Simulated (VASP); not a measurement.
A run of VASP 6.6.1 is set up as follows.

Contents of INCAR:

```
ALGO     = Normal         # electronic algorithm
EDIFF    = 1E-6           # SCF threshold, eV
ENCUT    = 520            # plane-wave cutoff, eV
GGA      = PE             # functional
ISIF     = 2              # what is computed and relaxed
ISMEAR   = 0              # smearing method
ISPIN    = 2              # spin polarisation
LASPH    = True           # aspherical terms in the spheres
LCHARG   = True           # write CHGCAR
LELF     = True           # ELF
LMAXMIX  = 4              # l up to which the mixer works
LORBIT   = 11             # projections on sites
LREAL    = False          # projectors in reciprocal space
LVHAR    = True         
LWAVE    = False          # write WAVECAR
MAGMOM   = 3              # initial moments
NBANDS   = 14             # bands
NELM     = 150            # most SCF steps
PREC     = Accurate       # precision mode
SIGMA    = 0.026000000000000002 # smearing width, eV
```

Contents of KPOINTS:

```
k-points
0
Gamma
  13 13 13
```

File POSCAR:

```
Fe
1.0
    0.0000000000      1.9417396906      1.9651051623
    1.4984397099      0.0000000000      1.9651051623
    1.4984397099      1.9417396906      0.0000000000
Fe
1
Direct
    0.0000000000      0.0000000000      0.0000000000
```

Potentials or basis: VASP PAW PBE potentials, release 64 (Fe).

The run is started by

```console
$ cat potpaw_PBE.64/Fe/POTCAR > POTCAR
$ mpirun -np 1 vasp_std > vasp.out
```

Problem. What does it give for the net moment?

Solution. 2.19 μB per cell.

Problem. Estimate the site moments.

Solution. Fe +2.19 μB.

Problem. Predict the pressure.

Solution. -1.1 GPa.

Stress tensor (GPa, compression positive):
```
-6.29  0.00  0.00
 0.00  1.77  0.00
 0.00  0.00  1.08
```

Caveat: the stress differs along the axes, from -6 to 2 GPa.

Run time: the PBE single point behind this took 2.7 min of wall time on one MPI rank of Intel Xeon 8259CL. The host was shared, so the time is rough.
